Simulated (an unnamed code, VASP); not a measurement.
**One calculation of Si2B3, two programs**

INCAR

```
  ALGO = Normal
  EDIFF = 1E-7
  EDIFFG = -0.01
  ENCUT = 600
  GGA = PE
  IBRION = 2
  ISIF = 3
  ISMEAR = 0
  LASPH = T
  LCHARG = F
  LREAL = F
  LWAVE = F
  NELM = 100
  NSW = 100
  PREC = Accurate
  SIGMA = 0.1
```

Contents of KPOINTS:

```
k-points
0
Gamma
  8 8 12
```

File POSCAR:

```
Si2B3
1.0
    5.6663564948      0.0000000000      0.0000000000
    0.0000000000      5.6663564948      0.0000000000
    0.0000000000      0.0000000000      3.0961144257
Si B
4 6
Direct
    0.3500997020      0.8500997020      0.0000000000
    0.1499002980      0.3500997020      0.0000000000
    0.6499002980      0.1499002980      0.0000000000
    0.8500997020      0.6499002980      0.0000000000
    0.0000000000      0.0000000000      0.0000000000
    0.5000000000      0.5000000000      0.0000000000
    0.1707386529      0.6707386529      0.5000000000
    0.3292613471      0.1707386529      0.5000000000
    0.8292613471      0.3292613471      0.5000000000
    0.6707386529      0.8292613471      0.5000000000
```

Input for the unnamed code:

```yaml
crystal:
  lattice:
    - [5.6663564948, 0.0, 0.0]
    - [0.0, 5.6663564948, 0.0]
    - [0.0, 0.0, 3.0961144257]
  atoms:
    - { symbol: Si, position: [0.350099702, 0.850099702, 0.0] }
    - { symbol: Si, position: [0.149900298, 0.350099702, 0.0] }
    - { symbol: Si, position: [0.649900298, 0.149900298, 0.0] }
    - { symbol: Si, position: [0.850099702, 0.649900298, 0.0] }
    - { symbol: B, position: [0.0, 0.0, 0.0] }
    - { symbol: B, position: [0.5, 0.5, 0.0] }
    - { symbol: B, position: [0.1707386529, 0.6707386529, 0.5] }
    - { symbol: B, position: [0.3292613471, 0.1707386529, 0.5] }
    - { symbol: B, position: [0.8292613471, 0.3292613471, 0.5] }
    - { symbol: B, position: [0.6707386529, 0.8292613471, 0.5] }
basis:
  ecutwfc: 420
kpoints:
  mp_grid: { grid: [8, 8, 12] }
hamiltonian:
  xc: pbe
scf:
  occupations: { method: gaussian, width: 0.1 }
output:
  forces: true
  stress: true
  eigenvalues: true
relax:
  adjacent_minimum: "off"
  f_tol: 0.01
  max_steps: 80
  cell: { stress_tol: 0.05 }
```

Alike in both runs: task relaxation of cell and atoms; functional PBE; k mesh 8 × 8 × 12; occupations gaussian, width 0.1 eV; no spin polarisation.

|  | VASP | unnamed code |
| --- | --- | --- |
| version | VASP 6.6.1 | unnamed code |
| potentials or method | VASP PAW PBE potentials, release 64 (Si, B) | scalar-relativistic, plane waves, PAW |
| plane-wave cutoff (eV) | 600 | 420 |
| valence electrons in the cell | 34 | 34 |

|  | VASP | unnamed code | unnamed code less VASP |
| --- | --- | --- | --- |
| gap on the k mesh at the Fermi level, each at its own relaxed structure (eV) | none | none | - |
| relaxed volume (Å³/atom) | 9.97 | 10.26 | +0.290 |
| relaxed length of the cell vector where the two differ most in proportion (Å) | 3.101 | 3.000 | -0.1010 |

A gap of «none» marks a metal or a gap that the smearing closes.

Noted on VASP's run: too few bands were computed for a metal, which touches its energy and stress.

How long it took:

|  | unnamed code | VASP |
| --- | --- | --- |
| wall time | 11 min | not given |
| run on | 1 thread | 1 core |
| processor | Intel Xeon Platinum 8259CL (Skylake/Cascade Lake) | virtual AMD Turin |
| launch command | `dft run input.yaml --threads 1 --pin off --max-ram 2560MiB --backend cpu --events-out ev --progress --plain --runs-dir out` | `mpirun -np 1 vasp_std > vasp.out` |

Each time is that of a single run on a host shared with other jobs, which can slow it. The unnamed code's time covers its whole relaxation, of 20 steps. The unnamed code was a development build.
